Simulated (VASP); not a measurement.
A run of VASP 6.6.1 is set up as follows.

INCAR

```
ALGO = Normal ; EDIFF = 1E-7
ENCUT = 520 ; GGA = PE
ISIF = 2 ; ISMEAR = 0
LASPH = True ; LCHARG = True
LELF = True ; LREAL = False
LVHAR = True ; LWAVE = False
NBANDS = 32 ; NELM = 100
PREC = Accurate ; SIGMA = 0.1
```

The input KPOINTS:

```
k-points
0
Gamma
  3 3 3
```

Contents of POSCAR:

```
P
1.0
    3.5602980300      2.0555390300      2.8272047100
   -3.5602980300      2.0555390300      2.8272047100
    0.0000000000     -4.1110780500      2.8272047100
P
9
Direct
    0.7512614100      0.8200319800      0.3882386700
    0.3882386700      0.7512614100      0.8200319800
    0.8200319800      0.3882386700      0.7512614100
    0.6117613300      0.1799680200      0.2487385900
    0.1799680200      0.2487385900      0.6117613300
    0.2487385900      0.6117613300      0.1799680200
    0.1460539600      0.8539460400      0.5000000000
    0.5000000000      0.1460539600      0.8539460400
    0.8539460400      0.5000000000      0.1460539600
```

Potentials or basis: VASP PAW PBE potentials, release 64 (P).

Launch:

```sh
$ cat potpaw_PBE.64/P/POTCAR > POTCAR
$ mpirun -np 1 vasp_std > vasp.out
```

Question: Estimate the largest force.

Answer: 3.143 eV/Å.

Question: Predict the band gap on the k mesh.

Answer: Zero (an odd number of electrons rules out a gap without spin polarisation).

Question: Predict the pressure.

Answer: 43.8 GPa.

Forces on the atoms (eV/Å):
```
P   -1.541 -2.597 -0.871
P    3.019 -0.036 -0.871
P   -1.478  2.633 -0.871
P   -1.478 -2.633  0.871
P   -1.541  2.597  0.871
P    3.019  0.036  0.871
P    0.021  0.000  0.000
P   -0.011  0.018  0.000
P   -0.011 -0.018  0.000
```

Caveat: the k points lie up to 0.42 Å⁻¹ apart, too coarse for converged energies and pressures of a metal; an odd number of electrons without spin polarisation forces a metal; a magnetic or distorted state may lie lower.

The PBE single point behind this (9 atoms in its input) took 16 s (wall time) on one MPI rank of AMD EPYC 9R45 (Zen 5). The host was shared, so the time is rough.
